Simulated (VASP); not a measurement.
# HBr: single point with PBEsol

HBr:

```
H Br
1.0
     5.44591    0.00000    0.00000
     0.00000    5.44591    0.00000
     0.00000    0.00000    3.34230
H Br
2 2
Cartesian
  0.0000 0.0000 0.0000
  2.7230 2.7230 1.6712
  0.0000 0.0000 1.6712
  2.7230 2.7230 0.0000
```

```yaml
Program: VASP 6.6.1
Task: single point
Functional: PBEsol
Potentials_or_basis: VASP PAW PBE potentials, release 64 (H, Br)
Cutoff: 520 eV
k_mesh: 6 × 6 × 8
Occupations: gaussian, width 0.02 eV
Spin: no spin polarisation
```

```json
{"Pressure": "0.0 GPa", "Band gap on the k mesh": "1.42 eV"}
```

Stress tensor (GPa, compression positive):
```
-0.03  0.00  0.00
 0.00 -0.03  0.00
 0.00  0.00  0.12
```

Levels at points of the mesh, in eV from the valence-band top:
```tsv
k point	band 5	band 6	band 7	band 8	band 9	band 10	band 11	band 12
(0.00, 0.00, 0.00)	-0.52	-0.32	-0.30	-0.30	1.42	1.70	5.95	7.33
(0.50, 0.00, 0.00)	-0.92	-0.92	-0.42	-0.42	1.56	1.56	8.15	8.15
(0.50, 0.50, 0.00)	-0.42	-0.42	-0.15	-0.15	1.57	1.57	8.60	8.60
(0.00, 0.00, 0.50)	-0.16	-0.16	-0.16	-0.16	8.93	8.93	8.93	8.93
(0.50, 0.00, 0.50)	-0.21	-0.21	-0.14	-0.14	7.44	7.44	8.38	8.38
(0.50, 0.50, 0.50)	-0.26	-0.26	-0.26	-0.26	8.41	8.41	8.41	8.41
```

It took 28 s on 1 thread of Intel(R) Xeon(R) 6975P-C (Granite Rapids) (shared host), peak memory 0.24 GiB.

Caveat: the PAW data sets were made with another functional, which shifts forces and pressure a little. A k mesh can miss the band edges.
